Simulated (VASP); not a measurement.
# RaTe (Fm-3m) in VASP: single point with PBE

Aim: the single point of RaTe with PBE.

All numbers are computed with VASP 6.6.1; they aren't measurements. Logs are shortened: lines on timing, memory, paths and dates and some standing lists are left out, and cuts for length are marked.

**1. The cell of the first run**

Symmetry: Fm-3m, No. 225, cubic system. Conventional cell: a = 7.266 Å, b = 7.266 Å, c = 7.266 Å, α = 90.00°, β = 90.00°, γ = 90.00°. Within 4.8 Å of Ra (site symmetry m-3m) lie 6 Te at 3.63 Å. Te (site symmetry m-3m) has 6 Ra at 3.63 Å within 4.8 Å.

**2. Single point, PBE**

POSCAR

```
RaTe
1.0
    0.0000000000      3.6328532043      3.6328532043
    3.6328532043      0.0000000000      3.6328532043
    3.6328532043      3.6328532043      0.0000000000
Ra Te
1 1
Direct
    0.5000000000      0.5000000000      0.5000000000
    0.0000000000      0.0000000000      0.0000000000
```

INCAR.step1

```
SYSTEM = RaTe
PREC = Accurate
ENCUT = 520
EDIFF = 1E-7
ISMEAR = 0
SIGMA = 0.05
LREAL = .False.
LASPH = .True.
NELM = 100
ALGO = Normal
ISIF = 2
LWAVE = .False.
LCHARG = .True.
GGA = PE
NBANDS = 15
```

KPOINTS.step1

```
Automatic mesh
0
Gamma
  8 8 8
  0 0 0
```

INCAR.step2

```
SYSTEM = RaTe
PREC = Accurate
ENCUT = 520
EDIFF = 1E-7
ISMEAR = -5
SIGMA = 0.05
LREAL = .False.
LASPH = .True.
NELM = 100
ALGO = Normal
ISIF = 2
LWAVE = .False.
LCHARG = .False.
GGA = PE
LORBIT = 11
NEDOS = 2001
ICHARG = 11
```

KPOINTS.step2

```
Automatic mesh
0
Gamma
  12 12 12
  0 0 0
```

Potentials or basis: VASP PAW PBE potentials, release 64 (Ra_sv, Te).

Started as:

```
$ cat potpaw_PBE.64/Ra_sv/POTCAR potpaw_PBE.64/Te/POTCAR > POTCAR
$ cp INCAR.step1 INCAR
$ cp KPOINTS.step1 KPOINTS
$ mpirun -np 1 vasp_std > vasp.out
$ cp INCAR.step2 INCAR
$ cp KPOINTS.step2 KPOINTS
$ mpirun -np 1 vasp_std > vasp.out
```

OUTCAR:

```text
SYSTEM = RaTe
   PREC = Accurate
   ENCUT = 520
   EDIFF = 1E-7
   ISMEAR = -5
   LREAL = .False.
   LASPH = .True.
   NELM = 100
   ISIF = 2
   GGA = PE
   LORBIT = 11
   ICHARG = 11

 ion  position               nearest neighbor table
   1  0.500  0.500  0.500-   2 3.63   2 3.63   2 3.63   2 3.63   2 3.63   2 3.63
   2  0.000  0.000  0.000-   1 3.63   1 3.63   1 3.63   1 3.63   1 3.63   1 3.63

  LATTYP: Found a face centered cubic cell.
 ALAT       =     7.2657064086

  Lattice vectors:

 A1 = (   0.0000000000,   3.6328532043,   3.6328532043)
 A2 = (   3.6328532043,   0.0000000000,   3.6328532043)
 A3 = (   3.6328532043,   3.6328532043,   0.0000000000)

Analysis of symmetry for initial positions (statically):
=====================================================================
 Subroutine PRICEL returns:
 Original cell was already a primitive cell.

 Routine SETGRP: Setting up the symmetry group for a
 face centered cubic supercell.

 Subroutine GETGRP returns: Found 48 space group operations
 (whereof 48 operations were pure point group operations)
 out of a pool of 48 trial point group operations.

The static configuration has the point symmetry O_h .

Analysis of symmetry for dynamics (positions and initial velocities):
=====================================================================
 Subroutine PRICEL returns:
 Original cell was already a primitive cell.

 Routine SETGRP: Setting up the symmetry group for a
 face centered cubic supercell.

 Subroutine GETGRP returns: Found 48 space group operations
 (whereof 48 operations were pure point group operations)
 out of a pool of 48 trial point group operations.

The dynamic configuration has the point symmetry O_h .

 Subroutine INISYM returns: Found 48 space group operations
 (whereof 48 operations are pure point group operations),
 and found     1 'primitive' translations

----------------------------------------------------------------------------------------

                                     Primitive cell

  volume of cell :      95.8900

  direct lattice vectors                    reciprocal lattice vectors
     0.000000000  3.632853204  3.632853204    -0.137632866  0.137632866  0.137632866
     3.632853204  0.000000000  3.632853204     0.137632866 -0.137632866  0.137632866
     3.632853204  3.632853204  0.000000000     0.137632866  0.137632866 -0.137632866

[... 95 lines left out ...]
   PSTRESS=    0.0 pullay stress
   NELECT =      16.0000    total number of electrons
   NUPDOWN=      -1.0000    fix difference up-down
   EMIN   =  10.00;   EMAX   =-10.00  energy-range for DOS
   EFERMI =   0.00;   METHOD = LEGACY
   ISMEAR =    -5;   SIGMA  =   0.05  broadening in eV -4-tet -1-fermi 0-gaus
   EFERMI_NEDOS =   21; number of points for ismear=-14 and -15
   IALGO  =     38    algorithm
   IMIX   =      4    mixing-type and parameters
     AMIX     =   0.40;   BMIX     =  1.00
     AMIX_MAG =   1.60;   BMIX_MAG =  1.00
  volume/ion in A,a.u.               =      47.95       323.55
  Fermi-wavevector in a.u.,A,eV,Ry     =   0.901274  1.703161 11.051949  0.812295
  Thomas-Fermi vector in A             =   2.024335
   LORBIT       =     11    0 simple, 1 ext, 2 COOP (PROOUT), +10 PAW based schemes
   GGA     = PE    functional components
   LHFCALC =     F    Hartree Fock is set to
   AEXX    =    0.0000 exact exchange contribution
   IVDW    =     0    specifies the selected vdW correction
   LEPSILON=     F    determine dielectric tensor
   LRPA    =     F    only Hartree local field effects (RPA)
 non-spin polarized calculation
 Fermi weights with tetrahedron method with Bloechl corrections
  energy-cutoff  :      520.00
  volume of cell :       95.89
 maximum number of plane-waves:      2637
 NGX is ok and might be reduce to    40

 number of electron      16.0000000 magnetization

 Free energy of the ion-electron system (eV)
  ---------------------------------------------------
  ext. energy  EPLUGINS =         0.00000000
  ---------------------------------------------------
  free energy    TOTEN  =        -7.85729098 eV

  energy without entropy =       -7.85729098  energy(sigma->0) =       -7.85729098

 E-fermi :   2.5218     XC(G=0):  -8.0956

 val. band max:        2.5032097801   @ k =   0.0000   0.0000   0.0000
 cond. band min:       4.3981083494   @ k =   0.5000   0.5000   0.0000
 fundamental gap:      1.8948985693
 Fermi energy:         2.5218241294

 k-point     1 :       0.0000    0.0000    0.0000
  band No.  band energies     occupation
      1     -26.3831      2.00000
      2      -8.0728      2.00000
      3      -8.0728      2.00000
      4      -8.0728      2.00000
      5      -6.7842      2.00000
      6       2.5032      2.00000
      7       2.5032      2.00000
      8       2.5032      2.00000
      9       4.8252      0.00000
     10       5.8333      0.00000
     11       5.8333      0.00000
     12       5.8333      0.00000
[... 331 lines left out ...]
 k-point    24 :      -0.4167    0.1667    0.0000
  band No.  band energies     occupation
      1     -26.3761      2.00000
      2      -8.5912      2.00000
      3      -8.1458      2.00000
      4      -8.0984      2.00000
      5      -6.0458      2.00000
      6       0.7460      2.00000
      7       1.6775      2.00000
      8       1.7401      2.00000
      9       6.5039      0.00000
     10       7.0005      0.00000
     11       7.6590      0.00000
     12       8.2078      0.00000

 [... further k-points ...]
[... 5 lines left out ...]
  --------------------------------------------------------------------------------------
  -------------------------------------------------------------------------------------
  Total        0.0055655      0.0055655      0.0055655      0.0000000     -0.0000000     -0.0000000
  in kB        0.0929908      0.0929908      0.0929908      0.0000000     -0.0000000     -0.0000000
  external PRESSURE =       0.0929908 kB  Pullay stress =       0.0000000 kB

 VOLUME and BASIS-vectors are now :
 -----------------------------------------------------------------------------
  energy-cutoff  :      520.00
  volume of cell :       95.89
      direct lattice vectors                 reciprocal lattice vectors
     0.000000000  3.632853204  3.632853204    -0.137632866  0.137632866  0.137632866
     3.632853204  0.000000000  3.632853204     0.137632866 -0.137632866  0.137632866
     3.632853204  3.632853204  0.000000000     0.137632866  0.137632866 -0.137632866

 POSITION                                       TOTAL-FORCE (eV/Angst)
 -----------------------------------------------------------------------------------
      3.63285      3.63285      3.63285         0.000000      0.000000      0.000000
      0.00000      0.00000      0.00000        -0.000000     -0.000000     -0.000000
 -----------------------------------------------------------------------------------
    total drift:                                0.000000     -0.000000      0.000000

  FREE ENERGIE OF THE ION-ELECTRON SYSTEM (eV)
  ---------------------------------------------------
  free  energy   TOTEN  =        -7.8572909839 eV

  energy  without entropy=       -7.8572909839  energy(sigma->0) =       -7.85729098

 total charge

# of ion       s       p       d       f       tot
--------------------------------------------------
    1        1.983   5.295   0.157   0.022   7.457
    2        1.341   2.111   0.003   0.000   3.454
--------------------------------------------------
tot          3.324   7.406   0.159   0.022  10.912
```

OUTCAR.step1:

```text
SYSTEM = RaTe
   PREC = Accurate
   ENCUT = 520
   EDIFF = 1E-7
   ISMEAR = 0
   LREAL = .False.
   LASPH = .True.
[... 654 lines left out ...]
      3.63285      3.63285      3.63285         0.000000      0.000000      0.000000
      0.00000      0.00000      0.00000        -0.000000      0.000000     -0.000000
 -----------------------------------------------------------------------------------
    total drift:                                0.000000     -0.000000      0.000000

  FREE ENERGIE OF THE ION-ELECTRON SYSTEM (eV)
  ---------------------------------------------------
  free  energy   TOTEN  =        -7.8571958834 eV

  energy  without entropy=       -7.8571958834  energy(sigma->0) =       -7.85719588
```

It took 2.1 min on 1 thread of Intel Xeon Platinum 8488C (Sapphire Rapids), shared host; peak memory 0.31 GiB.

Results:

* Valence electrons inside the program's atomic spheres: Ra 7.46; Te 3.45

Levels at points of the mesh, in eV from the valence-band top:
```
           k point  band 5  band 6  band 7  band 8  band 9  band 10  band 11  band 12
(0.00, 0.00, 0.00)   -9.29    0.00    0.00    0.00    2.32     3.33     3.33     3.33
(0.50, 0.00, 0.00)   -8.43   -2.02   -0.88   -0.88    4.18     5.05     5.47     5.47
(0.50, 0.50, 0.00)   -9.10   -0.72   -0.22   -0.22    1.89     4.02     5.05     5.98
```

Caveat: spin-orbit coupling is left out, which moves the levels of the heavy elements.
